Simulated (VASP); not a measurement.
# RbBr (Fm-3m) in VASP: notebook, part 2 of 2

VASP 6.6.1. The steps go on from the part before.

## 5. Elastic constants, PBEsol

This run uses another cell than the first one, of 33.48 Å³/atom, 1.237 times its volume.

File INCAR:

```
PREC = Accurate ; ENCUT = 600
EDIFF = 1E-8 ; ISMEAR = 0
SIGMA = 0.01 ; LREAL = F
LASPH = T ; NELM = 100
ALGO = Normal ; ISIF = 3
LWAVE = F ; LCHARG = F
GGA = PS ; NBANDS = 15
IBRION = 6 ; NFREE = 2
POTIM = 0.015 ; NSW = 1
```

File KPOINTS:

```
Automatic mesh
0
Gamma
  6 6 6
```

File POSCAR:

```
RbBr
1.0
    0.0000000000      3.2230027720      3.2230027720
    3.2230027720      0.0000000000      3.2230027720
    3.2230027720      3.2230027720      0.0000000000
Rb Br
1 1
Direct
    0.0000000000      0.0000000000      0.0000000000
    0.5000000000      0.5000000000      0.5000000000
```

Potentials or basis: VASP PAW PBE potentials, release 64 (Rb_sv, Br).

Launch:

```bash
$ cat potpaw_PBE.64/Rb_sv/POTCAR potpaw_PBE.64/Br/POTCAR > POTCAR
$ mpirun -np 1 vasp_std > vasp.out
```

OUTCAR:

```text
PREC = Accurate
   ENCUT = 600
   EDIFF = 1E-8
   ISMEAR = 0
   LREAL = F
   LASPH = T
   NELM = 100
   ISIF = 3
   GGA = PS
   IBRION = 6
   NFREE = 2
   POTIM = 0.015
   NSW = 1

 ion  position               nearest neighbor table
   1  0.000  0.000  0.000-   2 3.22   2 3.22   2 3.22   2 3.22   2 3.22   2 3.22
   2  0.500  0.500  0.500-   1 3.22   1 3.22   1 3.22   1 3.22   1 3.22   1 3.22

[... 872 lines left out ...]
      0.000000  0.000000  0.000000     0.008376    0.275896    0.637546
      3.223003  3.223003  3.223003    -0.008672   -0.285639   -0.660062
[... 21 lines left out ...]
   6 f/i=    0.002001 THz     0.012576 2PiTHz    0.066762 cm-1     0.008277 meV
             X         Y         Z           dx          dy          dz
      0.000000  0.000000  0.000000     0.410482    0.041156   -0.589200
      3.223003  3.223003  3.223003     0.396480    0.039752   -0.569102

--------------------------------------------------------------------------------------------------------

 ELASTIC MODULI CONTR FROM IONIC RELAXATION (kBar)
 Direction    XX          YY          ZZ          XY          YZ          ZX
 --------------------------------------------------------------------------------
 XX           0.0000      0.0000      0.0000      0.0000      0.0000      0.0000
 YY           0.0000      0.0000      0.0000      0.0000      0.0000      0.0000
 ZZ           0.0000      0.0000      0.0000      0.0000      0.0000      0.0000
 XY           0.0000      0.0000      0.0000      0.0000      0.0000      0.0000
 YZ           0.0000      0.0000      0.0000      0.0000      0.0000      0.0000
 ZX           0.0000      0.0000      0.0000      0.0000      0.0000      0.0000
 --------------------------------------------------------------------------------

 TOTAL ELASTIC MODULI (kBar)
 Direction    XX          YY          ZZ          XY          YZ          ZX
 --------------------------------------------------------------------------------
 XX         778.6803     42.5048     42.5048     -0.0000     -0.0000     -0.0000
 YY          42.5048    778.6803     42.5048     -0.0000     -0.0000     -0.0000
 ZZ          42.5048     42.5048    778.6803     -0.0000     -0.0000     -0.0000
 XY          -0.0000     -0.0000     -0.0000     12.0337      0.0000     -0.0000
 YZ          -0.0000     -0.0000     -0.0000      0.0000     12.0337     -0.0000
 ZX          -0.0000     -0.0000     -0.0000     -0.0000     -0.0000     12.0337
 --------------------------------------------------------------------------------
```

stdout:

```text
POSCAR found type information on POSCAR RbBr
 POSCAR found :  2 types and       2 ions
 scaLAPACK will be used
 -----------------------------------------------------------------------------
|                                                                             |
|                                                                             |
|     You enforced a specific xc type in the INCAR file but a different       |
|     I HOPE YOU KNOW WHAT YOU ARE DOING!                                     |
|                                                                             |
[... 33 lines left out ...]
 Finite differences progress:
 bond charge predicted
 Finite differences progress:
 bond charge predicted
 Finite differences progress:
 bond charge predicted
 Finite differences progress:
 bond charge predicted
 Finite differences progress:
 bond charge predicted
 Finite differences progress:
```

Wall time 7.3 min (1 thread of Intel Xeon Platinum 8488C (Sapphire Rapids), shared host); peak memory 0.31 GiB.

Results:

```yaml
Elastic_constants_C11_C12_C44: 82, 8, 1 GPa
Voigt_bulk_modulus: 33 GPa
Highest_phonon_frequency_at_Γ_LO-TO_splitting_left_out: 127 cm⁻¹
```

Phonon frequencies in cm⁻¹ (negative: imaginary):
| q point | frequencies |
| --- | --- |
| (0.000, 0.000, 0.000) | 0 0 0 127 127 127 |

Elastic tensor in Voigt notation (GPa, in the Cartesian axes of the cell as first typed):
```
82  8  8  0  0  0
 8 82  8  0  0  0
 8  8 82  0  0  0
 0  0  0  1  0  0
 0  0  0  0  1  0
 0  0  0  0  0  1
```

Clamped-ion elastic tensor (GPa):
```
82  8  8  0  0  0
 8 82  8  0  0  0
 8  8 82  0  0  0
 0  0  0  1  0  0
 0  0  0  0  1  0
 0  0  0  0  0  1
```

Pressure term: the cell is under a pressure of 4.1 GPa, the mean of the first three numbers on the first "in kB" line of OUTCAR. VASP's IBRION = 6 tables leave the pressure out of the nine constants of the upper-left block (C11, C12, …, C33). This is a convention, and it matters only for a stressed cell: the moduli and the test of stability need the slopes of stress against strain, which include it. So 4.1 GPa was added to those nine, and the others, such as C44, are unchanged. That makes C11 82 GPa in place of 78, and the Voigt bulk modulus 33 GPa in place of 29. The table in the OUTCAR excerpt is as VASP printed it.

Caveat: the cell is under stress, which shifts elastic constants; the PAW data sets were made with another functional, which shifts forces and pressure a little.

## 6. Elastic constants, PBEsol

This run uses another cell than the first one, of 35.98 Å³/atom, 1.329 times its volume.

File INCAR:

```
SYSTEM = RbBr
PREC = Accurate
ENCUT = 600
EDIFF = 1E-8
ISMEAR = 0
SIGMA = 0.01
LREAL = .FALSE.
LASPH = .TRUE.
NELM = 80
ALGO = Normal
ISIF = 3
LWAVE = .FALSE.
LCHARG = .TRUE.
GGA = PS
IBRION = 6
NFREE = 2
POTIM = 0.015
NSW = 1
```

File KPOINTS:

```
Automatic mesh
0
G
  6 6 6
  0 0 0
```

File POSCAR:

```
RbBr
1.0
    0.0000000000      3.3013120776      3.3013120776
    3.3013120776      0.0000000000      3.3013120776
    3.3013120776      3.3013120776      0.0000000000
Rb Br
1 1
Direct
    0.0000000000      0.0000000000      0.0000000000
    0.5000000000      0.5000000000      0.5000000000
```

Potentials or basis: VASP PAW PBE potentials, release 64 (Rb_sv, Br).

Launch:

```bash
$ cat potpaw_PBE.64/Rb_sv/POTCAR potpaw_PBE.64/Br/POTCAR > POTCAR
$ mpirun -np 1 vasp_std > vasp.out
```

It took 13 min on 1 thread of Intel Xeon Platinum 8488C (Sapphire Rapids), shared host; peak memory 0.3 GiB.

Results (log left out):

- Elastic constants C11, C12, C44: 59, 6, 3 GPa
- Voigt bulk modulus: 24 GPa
- Highest phonon frequency at Γ, LO-TO splitting left out: 110 cm⁻¹

Phonon frequencies in cm⁻¹ (negative: imaginary):
```tsv
q point	frequencies
(0.000, 0.000, 0.000)	0 0 0 110 110 110
```

Elastic tensor in Voigt notation (GPa, in the Cartesian axes of the cell as first typed):
```
59  6  6  0  0  0
 6 59  6  0  0  0
 6  6 59  0  0  0
 0  0  0  3  0  0
 0  0  0  0  3  0
 0  0  0  0  0  3
```

Clamped-ion elastic tensor (GPa):
```
59  6  6  0  0  0
 6 59  6  0  0  0
 6  6 59  0  0  0
 0  0  0  3  0  0
 0  0  0  0  3  0
 0  0  0  0  0  3
```

Pressure term: here the cell is under a pressure of 2.0 GPa, so 2.0 GPa was added to the nine constants of the upper-left block (C11, C12, …, C33). That makes C11 59 GPa in place of 57, and the Voigt bulk modulus 24 GPa in place of 22.

Caveat: the cell is under stress, which shifts elastic constants; the PAW data sets were made with another functional, which shifts forces and pressure a little.
